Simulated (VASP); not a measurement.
Runs of VASP 6.6.1 on CrGe4Mo. The structure is that of space group P4/mmm (No. 123), or close to it. The cells are those of the table. 

```csv
task,cell,cutoff (eV),gap on the mesh (eV),pressure (GPa),largest force (eV/Å)
relaxation of shape and atoms at fixed volume,"relaxed from a = 3.354, b = 3.354, c = 8.332 Å, 6 atoms",600,none,-7.5,-
single point,"a = 3.322, b = 3.322, c = 8.253 Å, 6 atoms",520,none,(a),0.01
single point,"a = 3.354, b = 3.354, c = 8.337 Å, 6 atoms",520,none,-7.5,0.01
single point,"a = 3.290, b = 3.290, c = 8.170 Å, 6 atoms",520,none,0.2,0.01
```

Alike in all rows: level PBE; potentials or basis VASP PAW PBE potentials, release 64 (Cr_pv, Ge_d, Mo_sv); no spin polarisation; k mesh 12 × 12 × 6; smearing gaussian 0.1 eV.

Problem. Estimate the missing entries.

Solution. (a) -3.8.

Caveats: the run has no spin polarisation; the cell stands under tension (at least some runs).

A k mesh can miss the band edges, and the runs leave out spin-orbit coupling on Ge, Mo.

A gap of «none» marks levels without a gap at the run's occupations.

Wall-clock times with 6 atoms in the input: PBE single point (3 runs), 5.7 to 11 min each; PBE cell relaxation, 43 min. They ran on one MPI rank of various AMD EPYC and Intel Xeon processors. Launch command: `mpirun -np 1 vasp_std > vasp.out`. Each time covers all that its run computed. The hosts were shared, so the times are rough.
